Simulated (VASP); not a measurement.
**MgZnS: single point with PBE**

MgZnS:

```
Mg Zn S
1.0
     3.75968    0.00000    0.00000
     0.00000    5.06955    0.00000
     0.00000    0.00000    6.63393
Mg Zn S
2 2 2
Cartesian
  0.0000 0.0000 5.8499
  1.8798 2.5348 0.7840
  0.0000 2.5348 3.3317
  1.8798 0.0000 3.3022
  0.0000 2.5348 5.7697
  1.8798 0.0000 0.8643
```

The cell was generated, and may not be a known phase.

```
Program                : VASP 6.6.1
Task                   : single point
Functional             : PBE
Potentials or basis    : VASP PAW PBE potentials, release 64 (Mg, Zn, S)
Cutoff                 : 600 eV
k mesh                 : 5 × 3 × 3
Occupations            : gaussian, width 0.2 eV
Spin                   : no spin polarisation
Dipole correction      : no
Further INCAR settings : ALGO = Normal; EDIFF = 1e-06; NBANDS = 29
```

```yaml
Pressure: 0.0 GPa
Largest_force: 0.033 eV/Å
Band_gap_on_the_k_mesh: 0.31 eV (least direct gap 0.68 eV)
```

Forces in eV/Å, atoms in the order of the input:
```
Mg   0.000  0.000 -0.033
Mg   0.000  0.000  0.033
Zn   0.000  0.000 -0.011
Zn   0.000  0.000  0.011
S    0.000  0.000  0.005
S    0.000  0.000 -0.005
```

Stress tensor (GPa, compression positive):
```
 0.09  0.00  0.00
 0.00 -0.05  0.00
 0.00  0.00 -0.17
```

Levels at points of the mesh, in eV from the valence-band top:
```tsv
k point	band 18	band 19	band 20	band 21	band 22	band 23
(0.00, 0.00, 0.00)	-2.02	-0.86	-0.58	1.22	3.89	3.94
```

Wall time 46 s on 1 thread of Intel Xeon 8481C, on a shared host, peak memory 0.27 GiB.

A k mesh can miss the band edges.
